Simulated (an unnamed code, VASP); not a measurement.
Two plane-wave programs on PbS

The input POSCAR:

```
PbS
1.0
    0.0000000000      3.0953705145      3.0953705145
    3.0953705145      0.0000000000      3.0953705145
    3.0953705145      3.0953705145      0.0000000000
Pb S
1 1
Direct
    0.0000000000      0.0000000000      0.0000000000
    0.5000000000      0.5000000000      0.5000000000
```

INCAR.step1

```
PREC = Accurate
ENCUT = 520
EDIFF = 1E-5
ISMEAR = 0
SIGMA = 0.01
LREAL = False
LASPH = True
NELM = 100
ALGO = Normal
ISIF = 2
LWAVE = True
LCHARG = False
NBANDS = 17
GGA = PE
```

INCAR.step2

```
PREC = Accurate
ENCUT = 520
EDIFF = 1E-7
ISMEAR = 0
SIGMA = 0.01
LREAL = False
LASPH = True
NELM = 100
ALGO = Normal
ISIF = 2
LWAVE = False
LCHARG = False
GGA = PE
LHFCALC = True
HFSCREEN = 0.2079
PRECFOCK = Normal
NBANDS = 17
ISTART = 1
```

Contents of KPOINTS:

```
regular mesh
0
Gamma
  6 6 6
```

Input for the unnamed code:

```yaml
crystal:
  lattice:
    - [0.0, 3.0953705145, 3.0953705145]
    - [3.0953705145, 0.0, 3.0953705145]
    - [3.0953705145, 3.0953705145, 0.0]
  atoms:
    - { symbol: Pb, position: [0.0, 0.0, 0.0] }
    - { symbol: S, position: [0.5, 0.5, 0.5] }
kpoints:
  mp_grid: { grid: [6, 6, 6] }
  band_path:
    path:
      - [0.0, 0.0, 0.0]
      - [0.5, 0.0, 0.5]
      - [0.625, 0.25, 0.625]
      - [0.375, 0.375, 0.75]
      - [0.5, 0.5, 0.5]
      - [0.5, 0.25, 0.75]
    npoints: 1
hamiltonian:
  xc: hse06
scf:
  occupations: { method: fixed }
  n_extra_bands: 4
output:
  forces: true
  stress: true
  eigenvalues: true
```

Change from the starting cell: hydrostatic strain +3.6%.

Alike in both runs: task single point; functional HSE06; k mesh 6 × 6 × 6; no spin polarisation.

|  | VASP | unnamed code |
| --- | --- | --- |
| version | VASP 6.6.1 | unnamed code |
| potentials or method | VASP PAW PBE potentials, release 64 (Pb_d, S) | plane waves, PAW |
| plane-wave cutoff (eV) | 520 | 420 |
| occupations | gaussian, width 0.01 eV | fixed |
| valence electrons in the cell | 20 | 20 |

```tsv
	VASP	unnamed code	unnamed code less VASP
gap on the k mesh at the Fermi level (eV)	1.25	1.24	-0.005
pressure (GPa)	-5.0	-5.0	+0.08
```

The unnamed code's warnings: stress exchange threshold loose, stress scf threshold loose.

Spin-orbit coupling is off throughout.
